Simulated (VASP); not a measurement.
# Sb in VASP: single point with r2SCAN+rVV10

Aim: the single point of Sb with r2SCAN+rVV10.

Program: VASP 6.6.1. These are calculated values, not measurements. Logs are shortened: lines on timing, memory, paths and dates and some standing lists are left out, and cuts for length are marked.

### 1 The cell of the first run

The cell holds a sheet with vacuum, 2 atoms: a = 4.080 Å, b = 4.080 Å, c = 15.650 Å, α = 90.00°, β = 90.00°, γ = 120.00°.

### 2 Single point, r2SCAN+rVV10

Contents of POSCAR:

```
Sb
1.0
    4.0800000000      0.0000000000      0.0000000000
   -2.0400000000      3.5333836474      0.0000000000
    0.0000000000      0.0000000000     15.6500000000
Sb
2
Direct
    0.3333330000      0.6666670000      0.4472843450
    0.6666670000      0.3333330000      0.5527156550
```

Contents of INCAR.step1:

```
SYSTEM = Sb
PREC = Accurate ; ENCUT = 440
ISMEAR = 0 ; SIGMA = 0.03
LREAL = .False. ; LASPH = .True.
NELM = 120 ; LDIPOL = .True.
IDIPOL = 3 ; DIPOL = 0.5 0.5 0.500
NBANDS = 12 ; GGA = PE
ALGO = Normal ; EDIFF = 1E-5
LWAVE = .True. ; LCHARG = .False.
GGA_COMPAT = .False. ; NELMDL = -8
```

Contents of INCAR.step2:

```
SYSTEM = Sb
PREC = Accurate ; ENCUT = 440
EDIFF = 1E-6 ; ISMEAR = 0
SIGMA = 0.03 ; LREAL = .False.
LASPH = .True. ; NELM = 120
ALGO = Normal ; ISIF = 2
LWAVE = .False. ; LCHARG = .False.
LDIPOL = .True. ; IDIPOL = 3
DIPOL = 0.5 0.5 0.500 ; METAGGA = R2SCAN
LMIXTAU = .True. ; LUSE_VDW = .True.
IVDW_NL = 2 ; BPARAM = 11.95
CPARAM = 0.0093 ; NBANDS = 12
ISTART = 1 ; GGA_COMPAT = .False.
```

Contents of KPOINTS:

```
regular mesh
0
Gamma
  12 12 1
  0 0 0
```

Potentials or basis: VASP PAW PBE potentials, release 64 (Sb).

Run with:

```sh
cat potpaw_PBE.64/Sb/POTCAR > POTCAR
cp INCAR.step1 INCAR
mpirun -np 1 vasp_std > vasp.out
cp INCAR.step2 INCAR
mpirun -np 1 vasp_std > vasp.out
```

OUTCAR:

```text
SYSTEM = Sb
   PREC = Accurate
   ENCUT = 440
   EDIFF = 1E-6
   ISMEAR = 0
   LREAL = .False.
   LASPH = .True.
   NELM = 120
   ISIF = 2
   METAGGA = R2SCAN
   IVDW_NL = 2
   BPARAM = 11.95
   ISTART = 1

 ion  position               nearest neighbor table
   1  0.333  0.667  0.447-   2 2.88   2 2.88   2 2.88
   2  0.667  0.333  0.553-   1 2.88   1 2.88   1 2.88

  LATTYP: Found a hexagonal cell.
 ALAT       =     4.0800000000
 C/A-ratio  =     3.8357843137

  Lattice vectors:

 A1 = (   4.0800000000,   0.0000000000,   0.0000000000)
 A2 = (  -2.0400000000,   3.5333836474,   0.0000000000)
 A3 = (   0.0000000000,   0.0000000000,  15.6500000000)

Analysis of symmetry for initial positions (statically):
=====================================================================
 Subroutine PRICEL returns:
 Original cell was already a primitive cell.

 Routine SETGRP: Setting up the symmetry group for a
 hexagonal supercell.

 Subroutine GETGRP returns: Found 12 space group operations
 (whereof 12 operations were pure point group operations)
 out of a pool of 24 trial point group operations.

The static configuration has the point symmetry D_3d.

Analysis of symmetry for dynamics (positions and initial velocities):
=====================================================================
 Subroutine PRICEL returns:
 Original cell was already a primitive cell.

 Routine SETGRP: Setting up the symmetry group for a
 hexagonal supercell.

 Subroutine GETGRP returns: Found 12 space group operations
 (whereof 12 operations were pure point group operations)
 out of a pool of 24 trial point group operations.

The dynamic configuration has the point symmetry D_3d.

 Subroutine INISYM returns: Found 12 space group operations
 (whereof 12 operations are pure point group operations),
 and found     1 'primitive' translations

----------------------------------------------------------------------------------------

                                     Primitive cell

  volume of cell :     225.6136

  direct lattice vectors                    reciprocal lattice vectors
     4.080000000  0.000000000  0.000000000     0.245098039  0.141507419  0.000000000
    -2.040000000  3.533383647  0.000000000     0.000000000  0.283014838  0.000000000
     0.000000000  0.000000000 15.650000000     0.000000000  0.000000000  0.063897764

  length of vectors
     4.080000000  4.080000000 15.650000000     0.283014838  0.283014838  0.063897764

[... 90 lines left out ...]
   EFERMI_NEDOS =   21; number of points for ismear=-14 and -15
   IALGO  =     38    algorithm
   IMIX   =      4    mixing-type and parameters
     AMIX     =   0.40;   BMIX     =  1.00
     AMIX_MAG =   1.60;   BMIX_MAG =  1.00
  volume/ion in A,a.u.               =     112.81       761.26
  Fermi-wavevector in a.u.,A,eV,Ry     =   0.579366  1.094843  4.567000  0.335665
  Thomas-Fermi vector in A             =   1.623044
   LORBIT       =      0    0 simple, 1 ext, 2 COOP (PROOUT), +10 PAW based schemes
   METAGGA = R2SCAN    functional components
   LHFCALC =     F    Hartree Fock is set to
   AEXX    =    0.0000 exact exchange contribution
   IVDW_NL    =     2    kernel type
   BPARAM     =11.9500
   IVDW    =     0    specifies the selected vdW correction
   LEPSILON=     F    determine dielectric tensor
   LRPA    =     F    only Hartree local field effects (RPA)
 non-spin polarized calculation
 Gauss-broadening in eV      SIGMA  =   0.03
  energy-cutoff  :      440.00
  volume of cell :      225.61
 maximum number of plane-waves:      4751
 NGX is ok and might be reduce to    28

 dipolmoment           0.000000      0.000000     -0.000000 electrons x Angstroem

 number of electron      10.0000000 magnetization

 dipolmoment           0.000000      0.000000      0.000000 electrons x Angstroem

 Free energy of the ion-electron system (eV)
  ---------------------------------------------------
  ext. energy  EPLUGINS =         0.00000000
  ---------------------------------------------------
  free energy    TOTEN  =       -50.69715601 eV

  energy without entropy =      -50.69715601  energy(sigma->0) =      -50.69715601

 E-fermi :  -1.7885     XC(G=0):  -3.4319

 val. band max:       -1.9337814228   @ k =   0.0000   0.0000   0.0000
 cond. band min:      -0.4967322765   @ k =   0.3333   0.0000   0.0000
 fundamental gap:      1.4370491462
 Fermi energy:        -1.7885111392

 k-point     1 :       0.0000    0.0000    0.0000
  band No.  band energies     occupation
      1     -13.8344      2.00000
      2      -8.4809      2.00000
      3      -2.6715      2.00000
      4      -1.9338      2.00000
      5      -1.9338      2.00000
      6       0.0717      0.00000
      7       1.0458      0.00000
      8       1.0458      0.00000
      9       2.9462      0.00000
     10       2.9681      0.00000
     11       4.5915      0.00000
     12       5.3210      0.00000
[... 256 lines left out ...]
 k-point    19 :       0.3333    0.3333    0.0000
  band No.  band energies     occupation
      1     -10.7708      2.00000
      2     -10.7707      2.00000
      3      -5.7091      2.00000
      4      -3.8823      2.00000
      5      -3.8823      2.00000
      6      -0.3462      0.00000
      7       1.9192      0.00000
      8       1.9192      0.00000
      9       5.1531      0.00000
     10       5.9527      0.00000
     11       5.9527      0.00000
     12       6.3839      0.00000

------------------------ aborting loop because EDIFF is reached ----------------------------------------

 vacuum level on the upper side and lower side of the slab       (xc-potential included)         0.165         0.165

  FORCE on cell =-STRESS in cart. coord.  units (eV):
  Direction    XX          YY          ZZ          XY          YZ          ZX
  --------------------------------------------------------------------------------------
  -------------------------------------------------------------------------------------
  Total       -0.1789657     -0.1789657     -0.3041633      0.0000000      0.0000000      0.0000000
  in kB       -1.2709107     -1.2709107     -2.1599921      0.0000000      0.0000000      0.0000000
  external PRESSURE =      -1.5672712 kB  Pullay stress =       0.0000000 kB

 VOLUME and BASIS-vectors are now :
 -----------------------------------------------------------------------------
  energy-cutoff  :      440.00
  volume of cell :      225.61
      direct lattice vectors                 reciprocal lattice vectors
     4.080000000  0.000000000  0.000000000     0.245098039  0.141507419  0.000000000
    -2.040000000  3.533383647  0.000000000     0.000000000  0.283014838  0.000000000
     0.000000000  0.000000000 15.650000000     0.000000000  0.000000000  0.063897764

 POSITION                                       TOTAL-FORCE (eV/Angst)
 -----------------------------------------------------------------------------------
     -0.00000      2.35559      7.00000         0.000000      0.000000      0.175389
      2.04000      1.17779      8.65000        -0.000000     -0.000000     -0.175389
 -----------------------------------------------------------------------------------
    total drift:                               -0.000000     -0.000000      0.000000

  FREE ENERGIE OF THE ION-ELECTRON SYSTEM (eV)
  ---------------------------------------------------
  free  energy   TOTEN  =       -50.6971560085 eV

  energy  without entropy=      -50.6971560085  energy(sigma->0) =      -50.69715601

 vacuum level on the upper side and lower side of the slab         3.255         3.255
```

OUTCAR.step1:

```text
SYSTEM = Sb
   PREC = Accurate
   ENCUT = 440
   ISMEAR = 0
   LREAL = .False.
   LASPH = .True.
   NELM = 120
   GGA = PE
[... 505 lines left out ...]
     -0.00000      2.35559      7.00000        -0.000000      0.000000     -0.079379
      2.04000      1.17779      8.65000         0.000000     -0.000000      0.079379
 -----------------------------------------------------------------------------------
    total drift:                                0.000000     -0.000000      0.000000

  FREE ENERGIE OF THE ION-ELECTRON SYSTEM (eV)
  ---------------------------------------------------
  free  energy   TOTEN  =        -8.1033753251 eV

  energy  without entropy=       -8.1033753251  energy(sigma->0) =       -8.10337533

 vacuum level on the upper side and lower side of the slab         2.920         2.920
```

OSZICAR.step1:

```text
N       E                     dE             d eps       ncg     rms          rms(c)
DAV:   1     0.457596207270E+02    0.45760E+02   -0.25873E+03   456   0.481E+02
DAV:   2    -0.400780633326E+01   -0.49767E+02   -0.47252E+02   668   0.881E+01
DAV:   3    -0.804812361894E+01   -0.40403E+01   -0.40217E+01   568   0.302E+01
DAV:   4    -0.814595475219E+01   -0.97831E-01   -0.97808E-01   588   0.563E+00
DAV:   5    -0.814964234488E+01   -0.36876E-02   -0.36876E-02   612   0.125E+00
DAV:   6    -0.814985262835E+01   -0.21028E-03   -0.21028E-03   672   0.255E-01
DAV:   7    -0.814985873953E+01   -0.61112E-05   -0.61112E-05   576   0.355E-02
DAV:   8    -0.814985895595E+01   -0.21642E-06   -0.21646E-06   400   0.649E-03    0.298E+00
DAV:   9    -0.812213912319E+01    0.27720E-01   -0.12914E-02   540   0.550E-01    0.184E+00
DAV:  10    -0.810346926585E+01    0.18670E-01   -0.34220E-02   548   0.896E-01    0.100E-01
DAV:  11    -0.810343008685E+01    0.39179E-04   -0.19045E-03   560   0.219E-01    0.353E-02
DAV:  12    -0.810323240547E+01    0.19768E-03   -0.26705E-04   552   0.806E-02    0.211E-02
DAV:  13    -0.810318849409E+01    0.43911E-04   -0.82912E-05   584   0.381E-02    0.173E-02
DAV:  14    -0.810316781274E+01    0.20681E-04   -0.21890E-05   496   0.168E-02    0.678E-03
DAV:  15    -0.810322997703E+01   -0.62164E-04   -0.27096E-05   520   0.194E-02    0.335E-03
DAV:  16    -0.810329815632E+01   -0.68179E-04   -0.11941E-06   528   0.624E-03    0.140E-03
DAV:  17    -0.810334783697E+01   -0.49681E-04   -0.61116E-07   460   0.378E-03    0.102E-03
DAV:  18    -0.810337399994E+01   -0.26163E-04   -0.14679E-06   516   0.352E-03    0.233E-04
DAV:  19    -0.810337532509E+01   -0.13252E-05   -0.36133E-08   404   0.565E-04
   1 F= -.81033753E+01 E0= -.81033753E+01  d E =-.253950E-13
```

Wall time 7.2 min (1 thread of Intel Xeon 8481C, shared host); peak memory 0.61 GiB.

What came out:

```
Free energy            : -50.6972 eV
Largest force          : 0.175 eV/Å
Band gap on the k mesh : 1.44 eV (least direct gap 2.01 eV)
```

Forces on the atoms (eV/Å):
```
Sb   0.000  0.000  0.175
Sb   0.000  0.000 -0.175
```

Caveat: the PAW data sets were made with another functional, which shifts forces and pressure a little; spin-orbit coupling is left out, which moves the levels of the heavy elements.
